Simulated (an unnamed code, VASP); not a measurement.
**One calculation of YMo3, two programs**

```
Y Mo
1.0
     6.66309    0.00000    0.00000
    -3.33154    5.77040    0.00000
     0.00000    0.00000    4.28684
Y Mo
2 6
Direct
  0.33333 0.66667 0.25000
  0.66667 0.33333 0.75000
  0.86539 0.73077 0.25000
  0.13461 0.86539 0.75000
  0.26923 0.13461 0.25000
  0.13461 0.26923 0.75000
  0.86539 0.13461 0.25000
  0.73077 0.86539 0.75000
```

Alike in both runs: functional PBE; k mesh 3 × 3 × 4; occupations gaussian, width 0.1 eV; no spin polarisation.

The unnamed code relaxed the structure, and its values are those at the end. VASP's run is a single point on that final structure, the one shown.

|  | VASP | unnamed code |
| --- | --- | --- |
| version | VASP 6.6.1 | unnamed code |
| potentials or method | VASP PAW PBE potentials, release 64 (Y_sv, Mo_sv) | scalar-relativistic, plane waves, PAW |
| plane-wave cutoff (eV) | 520 | 420 |
| valence electrons in the cell | 106 | 106 |

```csv
,VASP,unnamed code,unnamed code less VASP
gap on the k mesh at the Fermi level (eV),none,none,-
pressure (GPa),0.5,0.3,-0.20
rms of the force components (eV/Å),0.016,0.003,-0.0127
```

A gap of «none» marks a metal or a gap that the smearing closes. The functional is the same, so the differences come from potentials, cutoffs and numerics.

The k mesh is coarse, so the values compare programs but aren't converged.

Time and hardware:

|  | unnamed code | VASP |
| --- | --- | --- |
| wall time | 58 s | not given |
| run on | 1 thread | 1 core |
| processor | Arm Neoverse V2 | AMD EPYC 9R45 (Zen 5) |
| launch command | `dft run input.yaml --threads 1 --pin off --max-ram 2560MiB --backend cpu --events-out ev --progress --plain --runs-dir out` | `mpirun -np 1 vasp_std > vasp.out` |

Each run was timed once on a shared host, so it is rough. The unnamed code's time covers its whole relaxation, of 11 steps. The unnamed code was a development build. These times show the scale of the cost.
